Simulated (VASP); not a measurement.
# CdHg7Te8 (F-43m) in VASP: a series of runs

CdHg7Te8 is run at these levels: PBEsol; tasks: single point, relaxation of cell and atoms.

Program: VASP 6.6.1. These are calculated values, not measurements. Logs are shortened: lines on timing, memory, paths and dates and some standing lists are left out, and cuts for length are marked.

**1. The cell of the first run**

The structure is cubic, space group F-43m (No. 216). The conventional cell has a = 13.015 Å, b = 13.015 Å, c = 13.015 Å, α = 90.00°, β = 90.00°, γ = 90.00°. Within 3.7 Å of Cd (site symmetry -43m) lie 4 Te at 2.81 Å. Within 3.7 Å of Hg (site symmetry 2mm) lie 4 Te at 2.82 Å. Within 3.7 Å of Hg (site symmetry -43m) lie 4 Te at 2.82 Å. Within 3.7 Å of Te (site symmetry 3m) lie 1 Cd at 2.81 Å and 3 Hg at 2.82 Å. Te (site symmetry 3m) has 4 Hg at 2.82 Å within 3.7 Å.

**2. Single point, PBEsol**

Contents of INCAR:

```
PREC     = Accurate       # precision mode
ENCUT    = 520            # plane-wave cutoff, eV
EDIFF    = 1E-7           # SCF threshold, eV
ISMEAR   = 0              # smearing method
SIGMA    = 0.1            # smearing width, eV
LREAL    = Auto         
LASPH    = T              # aspherical terms in the spheres
NELM     = 100            # most SCF steps
ALGO     = Normal         # electronic algorithm
ISIF     = 2              # what is computed and relaxed
LWAVE    = F              # write WAVECAR
LCHARG   = F              # write CHGCAR
GGA      = PS             # functional
NBANDS   = 86             # bands
LUSENCCL = F
```

Contents of KPOINTS:

```
regular mesh
0
Gamma
  6 6 6
```

Contents of POSCAR:

```
CdHg7Te8
1.0
    0.0000000000      6.5073072020     -6.5073072020
    6.5073072020      6.5073072020      0.0000000000
    6.5073072020      0.0000000000     -6.5073072020
Cd Hg Te
1 7 8
Direct
    0.5000000000      0.0000000000      0.5000000000
    0.4999778709      0.5000221291      0.4999778709
    0.0000221291     -0.0000221291      0.4999778709
    0.0000221291      0.5000221291      0.4999778709
    0.4999778709     -0.0000221291      0.0000221291
    0.4999778709      0.5000221291      0.0000221291
    0.0000221291     -0.0000221291      0.0000221291
    0.0000000000      0.5000000000      0.0000000000
    0.3752295692      0.3743112925      0.3752295692
    0.3752295692      0.8752295692      0.3752295692
    0.8750175653      0.3750175653      0.3749473042
    0.8743112925      0.8752295692      0.3752295692
    0.3749473042      0.3750175653      0.8750175653
    0.3752295692      0.8752295692      0.8743112925
    0.8750175653      0.3750175653      0.8750175653
    0.8750175653      0.8749473042      0.8750175653
```

Potentials or basis: VASP PAW PBE potentials, release 64 (Cd, Hg, Te).

Launch:

```console
$ cat potpaw_PBE.64/Cd/POTCAR potpaw_PBE.64/Hg/POTCAR potpaw_PBE.64/Te/POTCAR > POTCAR
$ mpirun -np 1 vasp_std > vasp.out
```

OUTCAR:

```text
PREC = Accurate
   ENCUT = 520
   EDIFF = 1E-7
   ISMEAR = 0
   LREAL = Auto
   LASPH = T
   NELM = 100
   ISIF = 2
   GGA = PS

 ion  position               nearest neighbor table
   1  0.500  0.000  0.500-  10 2.81   9 2.81  12 2.81  14 2.81
   2  0.500  0.500  0.500-  11 2.82  13 2.82   9 2.82  10 2.82
   3  0.000  1.000  0.500-  11 2.82  16 2.82  12 2.82  10 2.82
   4  0.000  0.500  0.500-  11 2.82  15 2.82  12 2.82   9 2.82
   5  0.500  1.000  0.000-  13 2.82  16 2.82  14 2.82  10 2.82
   6  0.500  0.500  0.000-  13 2.82  15 2.82  14 2.82   9 2.82
[... 8 lines left out ...]
  15  0.875  0.375  0.875-   8 2.82   6 2.82   7 2.82   4 2.82
  16  0.875  0.875  0.875-   8 2.82   7 2.82   3 2.82   5 2.82

  LATTYP: Found a face centered cubic cell.
 ALAT       =    13.0146144040

  Lattice vectors:

 A1 = (   0.0000000000,   6.5073072020,  -6.5073072020)
 A2 = (   6.5073072020,   6.5073072020,   0.0000000000)
 A3 = (   6.5073072020,   0.0000000000,  -6.5073072020)

Analysis of symmetry for initial positions (statically):
=====================================================================
 Subroutine PRICEL returns:
 Original cell was already a primitive cell.

 Routine SETGRP: Setting up the symmetry group for a
 face centered cubic supercell.

 Subroutine GETGRP returns: Found 24 space group operations
 (whereof  4 operations were pure point group operations)
 out of a pool of 48 trial point group operations.

The static configuration has the point symmetry C_2v.
 The point group associated with its full space group is T_d .

Analysis of symmetry for dynamics (positions and initial velocities):
=====================================================================
 Subroutine PRICEL returns:
 Original cell was already a primitive cell.

 Routine SETGRP: Setting up the symmetry group for a
 face centered cubic supercell.

 Subroutine GETGRP returns: Found 24 space group operations
 (whereof  4 operations were pure point group operations)
 out of a pool of 48 trial point group operations.

The dynamic configuration has the point symmetry C_2v.
 The point group associated with its full space group is T_d .

 Subroutine INISYM returns: Found 24 space group operations
 (whereof  4 operations are pure point group operations),
 and found     1 'primitive' translations

----------------------------------------------------------------------------------------

[... 117 lines left out ...]
   ISIF   =      2    stress and relaxation
   ISYM   =      2    0-nonsym 1-usesym 2-fastsym
   POTIM  = 0.5000    time-step for ionic-motion
   TEBEG  =    0.0;   TEEND  =   0.0 temperature during run
   PSTRESS=    0.0 pullay stress
   NELECT =     144.0000    total number of electrons
   NUPDOWN=      -1.0000    fix difference up-down
   EMIN   =  10.00;   EMAX   =-10.00  energy-range for DOS
   EFERMI =   0.00;   METHOD = LEGACY
   ISMEAR =     0;   SIGMA  =   0.10  broadening in eV -4-tet -1-fermi 0-gaus
   EFERMI_NEDOS =   21; number of points for ismear=-14 and -15
   IALGO  =     38    algorithm
   IMIX   =      4    mixing-type and parameters
     AMIX     =   0.40;   BMIX     =  1.00
     AMIX_MAG =   1.60;   BMIX_MAG =  1.00
  volume/ion in A,a.u.               =      34.44       232.44
  Fermi-wavevector in a.u.,A,eV,Ry     =   1.046609  1.977804 14.903684  1.095390
  Thomas-Fermi vector in A             =   2.181454
   LORBIT       =      0    0 simple, 1 ext, 2 COOP (PROOUT), +10 PAW based schemes
   GGA     = PS    functional components
   LHFCALC =     F    Hartree Fock is set to
   AEXX    =    0.0000 exact exchange contribution
   IVDW    =     0    specifies the selected vdW correction
   LEPSILON=     F    determine dielectric tensor
   LRPA    =     F    only Hartree local field effects (RPA)
 non-spin polarized calculation
 Gauss-broadening in eV      SIGMA  =   0.10
  energy-cutoff  :      520.00
  volume of cell :      551.10
 maximum number of plane-waves:     14902
 NGX is ok and might be reduce to    70
   NGX = 35   NGY = 35   NGZ = 35

 number of electron     143.9999997 magnetization

 Free energy of the ion-electron system (eV)
  ---------------------------------------------------
  ext. energy  EPLUGINS =         0.00000000
  ---------------------------------------------------
  free energy    TOTEN  =       -36.11438077 eV

  energy without entropy =      -36.11311498  energy(sigma->0) =      -36.11374787

 E-fermi :   2.7295     XC(G=0):  -8.8315

 val. band max:        2.6639232026   @ k =   0.0000   0.0000   0.0000
 cond. band min:       3.1104234500   @ k =   0.1667   0.0000   0.0000
 fundamental gap:      0.4465002474
 Fermi energy:         2.7295316638

 k-point     1 :       0.0000    0.0000    0.0000
  band No.  band energies     occupation
      1      -9.1321      2.00000
      2      -8.6026      2.00000
      3      -8.6026      2.00000
      4      -8.6026      2.00000
      5      -8.5655      2.00000
      6      -8.4080      2.00000
[... 1381 lines left out ...]
     83       6.8020      0.00000
     84       6.8500      0.00000
 [bands above 84 left out]

------------------------ aborting loop because EDIFF is reached ----------------------------------------

  FORCE on cell =-STRESS in cart. coord.  units (eV):
  Direction    XX          YY          ZZ          XY          YZ          ZX
  --------------------------------------------------------------------------------------
  -------------------------------------------------------------------------------------
  Total        0.4360229      0.4360229      0.4360229     -0.0000000      0.0000000      0.0000000
  in kB        1.2676109      1.2676109      1.2676109     -0.0000000      0.0000000      0.0000000
  external PRESSURE =       1.2676109 kB  Pullay stress =       0.0000000 kB

 VOLUME and BASIS-vectors are now :
 -----------------------------------------------------------------------------
  energy-cutoff  :      520.00
  volume of cell :      551.10
      direct lattice vectors                 reciprocal lattice vectors
     0.000000000  6.507307202 -6.507307202    -0.076836698  0.076836698 -0.076836698
     6.507307202  6.507307202  0.000000000     0.076836698  0.076836698  0.076836698
     6.507307202  0.000000000 -6.507307202     0.076836698 -0.076836698 -0.076836698

 POSITION                                       TOTAL-FORCE (eV/Angst)
 -----------------------------------------------------------------------------------
      3.25365      3.25365     -6.50731         0.000000      0.000000     -0.000000
      6.50731      6.50731     -6.50702        -0.000000     -0.000000      0.000353
      9.76067      6.50731     -3.25365        -0.000353     -0.000000     -0.000000
      6.50731      3.25394     -3.25365        -0.000000      0.000353     -0.000000
      6.50731      9.76067     -3.25365        -0.000000     -0.000353     -0.000000
      3.25394      6.50731     -3.25365         0.000353     -0.000000     -0.000000
[... 8 lines left out ...]
      8.13436      8.13436    -11.38802         0.000763      0.000763     -0.000763
     11.38756     11.38756    -11.38802        -0.000763     -0.000763     -0.000763
 -----------------------------------------------------------------------------------
    total drift:                               -0.000001     -0.000001      0.000001

  FREE ENERGIE OF THE ION-ELECTRON SYSTEM (eV)
  ---------------------------------------------------
  free  energy   TOTEN  =       -36.1143807690 eV

  energy  without entropy=      -36.1131149752  energy(sigma->0) =      -36.11374787
```

OSZICAR:

```text
N       E                     dE             d eps       ncg     rms          rms(c)
DAV:   1     0.990255731509E+03    0.99026E+03   -0.62701E+04  2752   0.146E+03
DAV:   2     0.316336113764E+02   -0.95862E+03   -0.91798E+03  3006   0.332E+02
DAV:   3    -0.365507042647E+02   -0.68184E+02   -0.67244E+02  3210   0.842E+01
DAV:   4    -0.379692819704E+02   -0.14186E+01   -0.14129E+01  3146   0.106E+01
DAV:   5    -0.379906200415E+02   -0.21338E-01   -0.21331E-01  3048   0.144E+00    0.199E+01
DAV:   6    -0.361801713088E+02    0.18104E+01   -0.49710E+00  3104   0.134E+01    0.157E+01
DAV:   7    -0.361420332186E+02    0.38138E-01   -0.18234E+00  2934   0.398E+00    0.586E+00
DAV:   8    -0.361148845250E+02    0.27149E-01   -0.21122E-01  2928   0.249E+00    0.191E+00
DAV:   9    -0.361149776397E+02   -0.93115E-04   -0.18694E-02  2952   0.745E-01    0.691E-01
DAV:  10    -0.361143675571E+02    0.61008E-03   -0.32004E-03  3122   0.268E-01    0.115E-01
DAV:  11    -0.361143899589E+02   -0.22402E-04   -0.11553E-03  2960   0.144E-01    0.947E-02
DAV:  12    -0.361143759666E+02    0.13992E-04   -0.11306E-04  2960   0.513E-02    0.646E-02
DAV:  13    -0.361143795808E+02   -0.36141E-05   -0.17010E-05  2926   0.153E-02    0.275E-02
DAV:  14    -0.361143801336E+02   -0.55285E-06   -0.17292E-05  3006   0.210E-02    0.144E-02
DAV:  15    -0.361143807175E+02   -0.58391E-06   -0.16895E-06  2960   0.422E-03    0.152E-02
DAV:  16    -0.361143807690E+02   -0.51458E-07   -0.14520E-07  1858   0.122E-03
   1 F= -.36114381E+02 E0= -.36113748E+02  d E =-.126579E-02
```

Run time: 90 s. Hardware: 1 × NVIDIA H100 80GB with 1 thread of AMD EPYC 7R13 (Zen 3), shared host; peak memory 1.9 GiB.

What came out:

| Quantity | Value |
| --- | --- |
| Free energy | -36.1144 eV |
| Pressure | 0.1 GPa |
| Largest force | 0.009 eV/Å |
| Band gap on the k mesh | zero (filled and empty bands touch) |

Forces in eV/Å, atoms in the order of the input:
```
Cd   0.000  0.000  0.000
Hg   0.000  0.000  0.000
Hg   0.000  0.000  0.000
Hg   0.000  0.000  0.000
Hg   0.000  0.000  0.000
Hg   0.000  0.000  0.000
Hg   0.000  0.000  0.000
Hg   0.000  0.000  0.000
Te   0.005  0.005  0.005
Te  -0.005 -0.005  0.005
Te  -0.001  0.001  0.001
Te  -0.005  0.005 -0.005
Te   0.001 -0.001  0.001
Te   0.005 -0.005 -0.005
Te   0.001  0.001 -0.001
Te  -0.001 -0.001 -0.001
```

Caveat: semilocal functionals underestimate gaps, and a narrow one can read as zero; the PAW data sets were made with another functional, which shifts forces and pressure a little; spin-orbit coupling is left out, which moves the levels of the heavy elements.

**3. Relaxation of cell and atoms, PBEsol**

This run uses another cell than the first one, of 33.18 Å³/atom.

Contents of INCAR:

```
ALGO = Normal
EDIFF = 1E-6
EDIFFG = -0.005
ENCUT = 600
GGA = PS
IBRION = 2
ISIF = 3
ISMEAR = 0
LASPH = T
LCHARG = F
LREAL = Auto
LUSENCCL = F
LWAVE = F
NELM = 100
NSW = 100
PREC = Accurate
SIGMA = 0.1
```

Contents of KPOINTS:

```
k-points
0
Gamma
  6 6 6
```

Contents of POSCAR:

```
CdHg7Te8
1.0
    0.0000000000      6.4266250000     -6.4266250000
    6.4266250000      6.4266250000      0.0000000000
    6.4266250000      0.0000000000     -6.4266250000
Cd Hg Te
1 7 8
Direct
    0.5000000000      0.0000000000      0.5000000000
    0.5000000000      0.5000000000      0.5000000000
    0.0000000000      0.0000000000      0.5000000000
    0.0000000000      0.5000000000      0.5000000000
    0.5000000000      0.0000000000      0.0000000000
    0.5000000000      0.5000000000      0.0000000000
    0.0000000000      0.0000000000      0.0000000000
    0.0000000000      0.5000000000      0.0000000000
    0.3750000000      0.3750000000      0.3750000000
    0.3750000000      0.8750000000      0.3750000000
    0.8750000000      0.3750000000      0.3750000000
    0.8750000000      0.8750000000      0.3750000000
    0.3750000000      0.3750000000      0.8750000000
    0.3750000000      0.8750000000      0.8750000000
    0.8750000000      0.3750000000      0.8750000000
    0.8750000000      0.8750000000      0.8750000000
```

Potentials or basis: VASP PAW PBE potentials, release 64 (Cd, Hg, Te).

Launch:

```console
$ cat potpaw_PBE.64/Cd/POTCAR potpaw_PBE.64/Hg/POTCAR potpaw_PBE.64/Te/POTCAR > POTCAR
$ mpirun -np 1 vasp_std > vasp.out
```

Wall time 3.5 min (1 × NVIDIA H100 80GB with 1 thread of AMD EPYC 7R13 (Zen 3), shared host); peak memory 2.1 GiB.

The run converged. Its results:

* Free energy: -36.1116 eV
* Relaxed volume: 34.57 Å³/atom
* Relaxed cell: a = 9.214 Å, b = 9.214 Å, c = 9.214 Å, α = 60.00°, β = 60.00°, γ = 60.00°
* Space group after relaxing (to 0.1 Å): F-43m (No. 216)
* Energy gained by relaxing: 7.7 meV/atom
* Ionic steps: 3
* Pressure after relaxing: 0.0 GPa
* Band gap on the k mesh: zero (filled and empty bands touch)

Step by step:
```
step  energy change (eV)  largest force (eV/Å)  pressure (GPa)  volume (Å³)
   1              0.0000                0.0471            1.89       530.86
   2             -0.1097                0.0109           -0.56       561.46
   3             -0.1233                0.0049            0.01       553.13
```

Final structure:
```yaml
crystal:
  lattice:
    - [0.00000, 6.51526, -6.51526]
    - [6.51526, 6.51526, 0.00000]
    - [6.51526, 0.00000, -6.51526]
  atoms:
    - { symbol: Cd, position: [0.50000, 0.00000, 0.50000] }
    - { symbol: Hg, position: [0.50001, 0.49999, 0.50001] }
    - { symbol: Hg, position: [0.99999, 0.00001, 0.50001] }
    - { symbol: Hg, position: [0.99999, 0.49999, 0.50001] }
    - { symbol: Hg, position: [0.50001, 0.00001, 0.99999] }
    - { symbol: Hg, position: [0.50001, 0.49999, 0.99999] }
    - { symbol: Hg, position: [0.99999, 0.00001, 0.99999] }
    - { symbol: Hg, position: [0.00000, 0.50000, 0.00000] }
    - { symbol: Te, position: [0.37508, 0.37477, 0.37508] }
    - { symbol: Te, position: [0.37508, 0.87508, 0.37508] }
    - { symbol: Te, position: [0.87501, 0.37501, 0.37498] }
    - { symbol: Te, position: [0.87477, 0.87508, 0.37508] }
    - { symbol: Te, position: [0.37498, 0.37501, 0.87501] }
    - { symbol: Te, position: [0.37508, 0.87508, 0.87477] }
    - { symbol: Te, position: [0.87501, 0.37501, 0.87501] }
    - { symbol: Te, position: [0.87501, 0.87498, 0.87501] }
```

Levels at points of the mesh, in eV from the Fermi level:
```
           k point  band 69  band 70  band 71  band 72  band 73  band 74  band 75  band 76
(0.00, 0.00, 0.00)    -0.96    -0.76    -0.07    -0.07    -0.07     0.61     0.61     0.61
(0.50, 0.00, 0.00)    -0.61    -0.61    -0.54    -0.54     0.78     0.91     2.05     2.05
(0.50, 0.50, 0.00)    -1.03    -1.03    -1.02    -0.98     1.87     1.91     2.01     2.03
```

Caveat: semilocal functionals underestimate gaps, and a narrow one can read as zero; the PAW data sets were made with another functional, which shifts forces and pressure a little; spin-orbit coupling is left out, which moves the levels of the heavy elements.

The gap in the log of VASP goes by the Fermi energy; the results here count the filled bands.